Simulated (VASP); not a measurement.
# TaTeWSe3 (an interface model) in VASP: single point with LDA

Aim: the single point of TaTeWSe3 (an interface model) with LDA.

Everything below comes from runs of VASP 6.6.1. Logs are shortened: lines on timing, memory, paths and dates and some standing lists are left out, and cuts for length are marked.

### 1 The cell of the first run

The cell holds layers of an interface, 6 atoms: a = 3.377 Å, b = 3.377 Å, c = 24.820 Å, α = 90.00°, β = 90.00°, γ = 120.00°.

### 2 Single point, LDA

The input, INCAR:

```
SYSTEM = TaTeWSe3
  PREC = Accurate
  ENCUT = 400
  EDIFF = 1E-6
  ISMEAR = 0
  SIGMA = 0.04
  LREAL = .FALSE.
  LASPH = .TRUE.
  NELM = 120
  ALGO = Normal
  ISIF = 2
  LWAVE = .FALSE.
  LCHARG = .FALSE.
  LDIPOL = .TRUE.
  IDIPOL = 3
  DIPOL = 0.5 0.5 0.498
  GGA = CA
  NBANDS = 34
  GGA_COMPAT = .FALSE.
  NELMDL = -8
```

The input, KPOINTS:

```
regular mesh
0
G
  12 12 1
  0 0 0
```

The input, POSCAR:

```
TaTeWSe3
1.0
    3.3771626425      0.0000000000      0.0000000000
   -1.6885813212      2.9247086411      0.0000000000
    0.0000000000      0.0000000000     24.8200000000
Se Ta W Te
3 1 1 1
Direct
    0.6666666667      0.3333333333      0.3029650937
    0.6666666667      0.3333333333      0.4371411027
    0.3333333333      0.6666666667      0.5581610283
    0.3333333333      0.6666666667      0.3702008673
    0.6666666667      0.3333333333      0.6228211150
    0.3333333333      0.6666666667      0.6974295681
```

Potentials or basis: VASP PAW LDA potentials, release 64 (Se, Ta_pv, W_sv, Te).

Run with:

```console
cat potpaw_LDA.64/Se/POTCAR potpaw_LDA.64/Ta_pv/POTCAR potpaw_LDA.64/W_sv/POTCAR potpaw_LDA.64/Te/POTCAR > POTCAR
mpirun -np 1 vasp_std > vasp.out
```

OUTCAR:

```text
SYSTEM = TaTeWSe3
   PREC = Accurate
   ENCUT = 400
   EDIFF = 1E-6
   ISMEAR = 0
   LREAL = .FALSE.
   LASPH = .TRUE.
   NELM = 120
   ISIF = 2
   GGA = CA
   NELMDL = -8

 ion  position               nearest neighbor table
   1  0.667  0.333  0.303-   4 2.57   4 2.57   4 2.57
   2  0.667  0.333  0.437-   4 2.56   4 2.56   4 2.56
   3  0.333  0.667  0.558-   5 2.53   5 2.53   5 2.53
   4  0.333  0.667  0.370-   2 2.56   2 2.56   2 2.56   1 2.57   1 2.57   1 2.57
   5  0.667  0.333  0.623-   3 2.53   3 2.53   3 2.53   6 2.69   6 2.69   6 2.69
   6  0.333  0.667  0.697-   5 2.69   5 2.69   5 2.69

  LATTYP: Found a hexagonal cell.
 ALAT       =     3.3771626425
 C/A-ratio  =     7.3493647264

  Lattice vectors:

 A1 = (   3.3771626425,   0.0000000000,   0.0000000000)
 A2 = (  -1.6885813212,   2.9247086411,   0.0000000000)
 A3 = (   0.0000000000,   0.0000000000,  24.8200000000)

Analysis of symmetry for initial positions (statically):
=====================================================================
 Subroutine PRICEL returns:
 Original cell was already a primitive cell.

 Routine SETGRP: Setting up the symmetry group for a
 hexagonal supercell.

 Subroutine GETGRP returns: Found  6 space group operations
 (whereof  6 operations were pure point group operations)
 out of a pool of 24 trial point group operations.

The static configuration has the point symmetry C_3v.

Analysis of symmetry for dynamics (positions and initial velocities):
=====================================================================
 Subroutine PRICEL returns:
 Original cell was already a primitive cell.

 Routine SETGRP: Setting up the symmetry group for a
 hexagonal supercell.

 Subroutine GETGRP returns: Found  6 space group operations
 (whereof  6 operations were pure point group operations)
 out of a pool of 24 trial point group operations.

The dynamic configuration has the point symmetry C_3v.

 Subroutine INISYM returns: Found  6 space group operations
 (whereof  6 operations are pure point group operations),
 and found     1 'primitive' translations

----------------------------------------------------------------------------------------

                                     Primitive cell

  volume of cell :     245.1525

  direct lattice vectors                    reciprocal lattice vectors
     3.377162643  0.000000000  0.000000000     0.296106556  0.170957200  0.000000000
    -1.688581321  2.924708641  0.000000000     0.000000000  0.341914400  0.000000000
     0.000000000  0.000000000 24.820000000     0.000000000  0.000000000  0.040290089

  length of vectors
     3.377162643  3.377162642 24.820000000     0.341914400  0.341914400  0.040290089

  position of ions in fractional coordinates (direct lattice)
     0.666666667  0.333333333  0.302965094
     0.666666667  0.333333333  0.437141103
     0.333333333  0.666666667  0.558161028
     0.333333333  0.666666667  0.370200867
     0.666666667  0.333333333  0.622821115
     0.333333333  0.666666667  0.697429568

  ion indices of the primitive-cell ions
   primitive index   ion index
                 1           1
                 2           2
                 3           3
                 4           4
                 5           5
                 6           6

----------------------------------------------------------------------------------------

 KPOINTS: regular mesh

Automatic generation of k-mesh.
 Grid dimensions read from file:
 generate k-points for:   12   12    1

 Generating k-lattice:

  Cartesian coordinates                     Fractional coordinates (reciprocal lattice)
     0.024675546  0.014246433  0.000000000     0.083333333  0.000000000  0.000000000
     0.000000000  0.028492867  0.000000000     0.000000000  0.083333333  0.000000000
     0.000000000  0.000000000  0.040290089     0.000000000  0.000000000  1.000000000

  Length of vectors
     0.028492867  0.028492867  0.040290089

  Shift w.r.t. Gamma in fractional coordinates (k-lattice)
     0.000000000  0.000000000  0.000000000

 Subroutine IBZKPT returns following result:
 ===========================================

 Found     19 irreducible k-points:

 Following reciprocal coordinates:
            Coordinates               Weight
  0.000000  0.000000  0.000000      1.000000
  0.083333 -0.000000  0.000000      6.000000
  0.166667 -0.000000  0.000000      6.000000
  0.250000 -0.000000  0.000000      6.000000
  0.333333 -0.000000  0.000000      6.000000
  0.416667 -0.000000  0.000000      6.000000
[... 11 lines left out ...]
  0.333333  0.250000  0.000000     12.000000
  0.333333  0.333333  0.000000      2.000000
   k-points           NKPTS =     19   k-points in BZ     NKDIM =     19   number of bands    NBANDS=     34
   number of dos      NEDOS =    301   number of ions     NIONS =      6
   total plane-waves  NPLWV =  93312
   dimension x,y,z NGX =    24 NGY =   24 NGZ =  162
   dimension x,y,z NGXF=    48 NGYF=   48 NGZF=  324
   ions per type =               3   1   1   1
   NGX,Y,Z   is equivalent  to a cutoff of  11.81, 11.81, 10.85 a.u.
   NGXF,Y,Z  is equivalent  to a cutoff of  23.63, 23.63, 21.70 a.u.
 SYSTEM =  TaTeWSe3
   PREC   = accura    normal or accurate (medium, high low for compatibility)
   ISTART =      0    job   : 0-new  1-cont  2-samecut
   ICHARG =      2    charge: 1-file 2-atom 10-const
   ISPIN  =      1    spin polarized calculation?
   LNONCOLLINEAR =      F non collinear calculations
   LSORBIT =      F    spin-orbit coupling
   LASPH  =      T    aspherical Exc in radial PAW
   ENCUT  =  400.0 eV  29.40 Ry    5.42 a.u.   5.51  5.51 40.48*2*pi/ulx,y,z
   NELM   =    120;   NELMIN=  2; NELMDL= -8     # of ELM steps
   EDIFF  = 0.1E-05   stopping-criterion for ELM
   LREAL  =      F    real-space projection
   EDIFFG = 0.1E-04   stopping-criterion for IOM
   NSW    =      0    number of steps for IOM
   IBRION =     -1    ionic relax: 0-MD 1-quasi-New 2-CG
   NFREE  =      0    steps in history (QN), initial steepest desc. (CG)
   ISIF   =      2    stress and relaxation
   ISYM   =      2    0-nonsym 1-usesym 2-fastsym
   POTIM  = 0.5000    time-step for ionic-motion
   TEBEG  =    0.0;   TEEND  =   0.0 temperature during run
   PSTRESS=    0.0 pullay stress
   NELECT =      49.0000    total number of electrons
   NUPDOWN=      -1.0000    fix difference up-down
   EMIN   =  10.00;   EMAX   =-10.00  energy-range for DOS
   EFERMI =   0.00;   METHOD = LEGACY
   ISMEAR =     0;   SIGMA  =   0.04  broadening in eV -4-tet -1-fermi 0-gaus
   EFERMI_NEDOS =   21; number of points for ismear=-14 and -15
   IALGO  =     38    algorithm
   IMIX   =      4    mixing-type and parameters
     AMIX     =   0.40;   BMIX     =  1.00
     AMIX_MAG =   1.60;   BMIX_MAG =  1.00
  volume/ion in A,a.u.               =      40.86       275.73
  Fermi-wavevector in a.u.,A,eV,Ry     =   0.957182  1.808813 12.465634  0.916198
  Thomas-Fermi vector in A             =   2.086178
   LORBIT       =      0    0 simple, 1 ext, 2 COOP (PROOUT), +10 PAW based schemes
   GGA     = CA    functional components
   LHFCALC =     F    Hartree Fock is set to
   AEXX    =    0.0000 exact exchange contribution
   IVDW    =     0    specifies the selected vdW correction
   LEPSILON=     F    determine dielectric tensor
   LRPA    =     F    only Hartree local field effects (RPA)
 non-spin polarized calculation
 Gauss-broadening in eV      SIGMA  =   0.04
  energy-cutoff  :      400.00
  volume of cell :      245.15
 maximum number of plane-waves:      4533
 NGX is ok and might be reduce to    24
   NGX = 11   NGY = 11   NGZ = 81

 dipolmoment           0.000000      0.000000      0.573163 electrons x Angstroem

 number of electron      49.0000010 magnetization

 dipolmoment           0.000000      0.000000     -0.056541 electrons x Angstroem

 Free energy of the ion-electron system (eV)
  ---------------------------------------------------
  ext. energy  EPLUGINS =         0.00000000
  ---------------------------------------------------
  free energy    TOTEN  =       -46.54899390 eV

  energy without entropy =      -46.54695522  energy(sigma->0) =      -46.54797456

 E-fermi :   0.6420     XC(G=0):  -6.1730

 val. band max:        0.6104196531   @ k =   0.2500   0.1667   0.0000
 cond. band min:       0.7474260099   @ k =   0.1667   0.0833   0.0000
 fundamental gap:      0.1370063567
 Fermi energy:         0.6420499230

 k-point     1 :       0.0000    0.0000    0.0000
  band No.  band energies     occupation
      1     -72.9474      2.00000
      2     -37.4748      2.00000
      3     -37.3507      2.00000
      4     -37.3507      2.00000
      5     -33.5747      2.00000
      6     -33.4654      2.00000
[... 26 lines left out ...]
     33       4.3302      0.00000
     34       4.5567      0.00000

 k-point     2 :       0.0833   -0.0000    0.0000
  band No.  band energies     occupation
      1     -72.9469      2.00000
      2     -37.4724      2.00000
      3     -37.3630      2.00000
      4     -37.3536      2.00000
      5     -33.5709      2.00000
      6     -33.4839      2.00000
[... 26 lines left out ...]
     33       4.3313      0.00000
     34       4.7843      0.00000

 k-point     3 :       0.1667   -0.0000    0.0000
  band No.  band energies     occupation
      1     -72.9455      2.00000
      2     -37.4657      2.00000
      3     -37.3964      2.00000
      4     -37.3615      2.00000
      5     -33.5607      2.00000
      6     -33.5338      2.00000
[... 26 lines left out ...]
     33       4.7999      0.00000
     34       5.1559      0.00000
[... 519 lines left out ...]
 k-point    18 :       0.3333    0.2500    0.0000
  band No.  band energies     occupation
      1     -72.9394      2.00000
      2     -37.5003      2.00000
      3     -37.4454      2.00000
      4     -37.4350      2.00000
      5     -33.6878      2.00000
      6     -33.6049      2.00000
[... 26 lines left out ...]
     33       5.5886      0.00000
     34       6.2173      0.00000

 k-point    19 :       0.3333    0.3333    0.0000
  band No.  band energies     occupation
      1     -72.9391      2.00000
      2     -37.4868      2.00000
      3     -37.4664      2.00000
      4     -37.4338      2.00000
      5     -33.6684      2.00000
      6     -33.6355      2.00000
[... 26 lines left out ...]
     33       5.4628      0.00000
     34       6.3259      0.00000

------------------------ aborting loop because EDIFF is reached ----------------------------------------

 vacuum level on the upper side and lower side of the slab       (xc-potential included)        -0.707         0.315

  FORCE on cell =-STRESS in cart. coord.  units (eV):
  Direction    XX          YY          ZZ          XY          YZ          ZX
  --------------------------------------------------------------------------------------
  -------------------------------------------------------------------------------------
  Total        0.2839850      0.2839850      0.5308522      0.0000000      0.0000000     -0.0000000
  in kB        1.8559640      1.8559640      3.4693480      0.0000000      0.0000000     -0.0000000
  external PRESSURE =       2.3937587 kB  Pullay stress =       0.0000000 kB

 VOLUME and BASIS-vectors are now :
 -----------------------------------------------------------------------------
  energy-cutoff  :      400.00
  volume of cell :      245.15
      direct lattice vectors                 reciprocal lattice vectors
     3.377162643  0.000000000  0.000000000     0.296106556  0.170957200  0.000000000
    -1.688581321  2.924708641  0.000000000     0.000000000  0.341914400  0.000000000
     0.000000000  0.000000000 24.820000000     0.000000000  0.000000000  0.040290089

 POSITION                                       TOTAL-FORCE (eV/Angst)
 -----------------------------------------------------------------------------------
      1.68858      0.97490      7.51959         0.000000     -0.000000     -0.085367
      1.68858      0.97490     10.84984        -0.000000      0.000000      0.082285
     -0.00000      1.94981     13.85356         0.000000      0.000000     -0.092949
     -0.00000      1.94981      9.18839        -0.000000      0.000000      0.002983
      1.68858      0.97490     15.45842        -0.000000      0.000000      0.013788
     -0.00000      1.94981     17.31020        -0.000000      0.000000      0.079260
 -----------------------------------------------------------------------------------
    total drift:                               -0.000000      0.000000      0.000400

  FREE ENERGIE OF THE ION-ELECTRON SYSTEM (eV)
  ---------------------------------------------------
  free  energy   TOTEN  =       -46.5489939011 eV

  energy  without entropy=      -46.5469552231  energy(sigma->0) =      -46.54797456

 vacuum level on the upper side and lower side of the slab         5.146         6.194
```

Wall time 6.3 min (1 thread of Intel Xeon (Emerald Rapids), shared host); peak memory 0.32 GiB.

Results:

```yaml
Free_energy: -46.5490 eV
Largest_force: 0.093 eV/Å
Band_gap_on_the_k_mesh: zero (an odd number of electrons rules out a gap without spin polarisation)
```

Forces on the atoms (eV/Å):
```
Se   0.000  0.000 -0.085
Se   0.000  0.000  0.082
Se   0.000  0.000 -0.093
Ta   0.000  0.000  0.003
W    0.000  0.000  0.014
Te   0.000  0.000  0.079
```

Caveat: spin-orbit coupling is left out, which moves the levels of the heavy elements; an odd number of electrons without spin polarisation forces a metal; a magnetic or distorted state may lie lower.

The gap in the log of VASP goes by the Fermi energy; the results here count the filled bands.